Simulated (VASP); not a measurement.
Here is a VASP 6.6.1 calculation.

INCAR

```
PREC = Accurate ; ENCUT = 520
EDIFF = 1E-6 ; ISMEAR = -1
SIGMA = 0.1 ; LREAL = F
LASPH = T ; NELM = 80
ALGO = Normal ; ISIF = 2
LWAVE = F ; LCHARG = F
NBANDS = 22
```

Contents of KPOINTS:

```
regular mesh
0
Gamma
  8 8 11
```

Contents of POSCAR:

```
Sr
1.0
    6.5762677183      0.0000000000      0.0000000000
   -3.2881338592      5.6952149062      0.0000000000
    0.0000000000      0.0000000000      3.9079738921
Sr
3
Direct
    0.0000000000      0.0000000000      0.0000000000
    0.3333333333      0.6666666667      0.5000000000
    0.6666666667      0.3333333333      0.5000000000
```

Potentials or basis: VASP PAW LDA potentials, release 64 (Sr_sv).

The run is started by

```bash
$ cat potpaw_LDA.64/Sr_sv/POTCAR > POTCAR
$ mpirun -np 1 vasp_std > vasp.out
```

Task: Predict the band gap on the k mesh.

Result: Zero (bands 15 and 16 overlap by 0.34 eV).

Task: Estimate the pressure.

Result: 0.0 GPa.

Run time: the LDA single point behind this (3 atoms in its input) took 3.3 min (wall time) on one MPI rank of Intel Xeon 6975P-C (Granite Rapids). The host was shared with other jobs.
